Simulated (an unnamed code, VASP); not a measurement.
## Two plane-wave programs on ScNi3Ir

INCAR

```
  ALGO = Normal
  EDIFF = 1E-7
  EDIFFG = -0.04
  ENCUT = 600
  GGA = PE
  IBRION = 2
  ISIF = 3
  ISMEAR = 0
  LASPH = True
  LCHARG = False
  LREAL = False
  LWAVE = False
  NELM = 100
  NSW = 90
  PREC = Accurate
  SIGMA = 0.1
```

File KPOINTS:

```
k-points
0
Gamma
  4 4 4
```

The input POSCAR:

```
ScNi3Ir
1.0
    3.8859229150      0.0000000000      0.0000000000
    0.0000000000      3.8859229150      0.0000000000
    0.0000000000      0.0000000000      3.8859229150
Sc Ni Ir
1 3 1
Direct
    0.0000000000      0.0000000000      0.0000000000
    0.0000000000      0.5000000000      0.5000000000
    0.5000000000      0.0000000000      0.5000000000
    0.5000000000      0.5000000000      0.0000000000
    0.5000000000      0.5000000000      0.5000000000
```

Input for the unnamed code:

```yaml
crystal:
  lattice:
    - [3.885922915, 0.0, 0.0]
    - [0.0, 3.885922915, 0.0]
    - [0.0, 0.0, 3.885922915]
  atoms:
    - { symbol: Sc, position: [0.0, 0.0, 0.0] }
    - { symbol: Ni, position: [0.0, 0.5, 0.5] }
    - { symbol: Ni, position: [0.5, 0.0, 0.5] }
    - { symbol: Ni, position: [0.5, 0.5, 0.0] }
    - { symbol: Ir, position: [0.5, 0.5, 0.5] }
basis:
  ecutwfc: 420
kpoints:
  mp_grid: { grid: [4, 4, 4] }
hamiltonian:
  xc: pbe
scf:
  occupations: { method: gaussian, width: 0.1 }
  lower_state_search: "off"
output:
  forces: true
  stress: true
  eigenvalues: true
relax:
  adjacent_minimum: "off"
  f_tol: 0.04
  max_steps: 70
  cell: { stress_tol: 0.4 }
```

Alike in both runs: task relaxation of cell and atoms; functional PBE; k mesh 4 × 4 × 4; occupations gaussian, width 0.1 eV; no spin polarisation.

|  | VASP | unnamed code |
| --- | --- | --- |
| version | VASP 6.6.1 | unnamed code |
| potentials or method | VASP PAW PBE potentials, release 64 (Sc_sv, Ni, Ir), cutoff 600 eV | scalar-relativistic, plane waves, PAW |
| valence electrons in the cell | 50 | 82 |

The unnamed code gave:

* gap on the k mesh at the Fermi level, each at its own relaxed structure (eV): none
* relaxed volume (Å³/atom): 18.28
* relaxed cell length with the largest relative difference (Å): 4.505

Estimate VASP's values.

gap on the k mesh at the Fermi level, each at its own relaxed structure (eV): none; relaxed volume (Å³/atom): 18.25; relaxed cell length with the largest relative difference (Å): 4.502.

A gap of «none» marks a metal or a gap that the smearing closes. VASP's potentials hold 50 valence electrons a cell and the unnamed code's 82, so a difference there can come from the potentials and not from the codes.

The k mesh is coarse, so the values compare programs but aren't converged. Neither program's run includes spin-orbit coupling. Noted on VASP's run: the volume moved by over 15 %.

Run times:

- unnamed code: 27 s of wall time on 1 thread of an Arm Neoverse V1, started by `dft run input.yaml --threads 1 --pin off --max-ram 2560MiB --backend cpu --events-out ev --progress --plain --runs-dir out`.

Each run was timed once on a shared host, so it is rough. The unnamed code's time covers its whole relaxation, of 9 steps. The unnamed code was a development build.
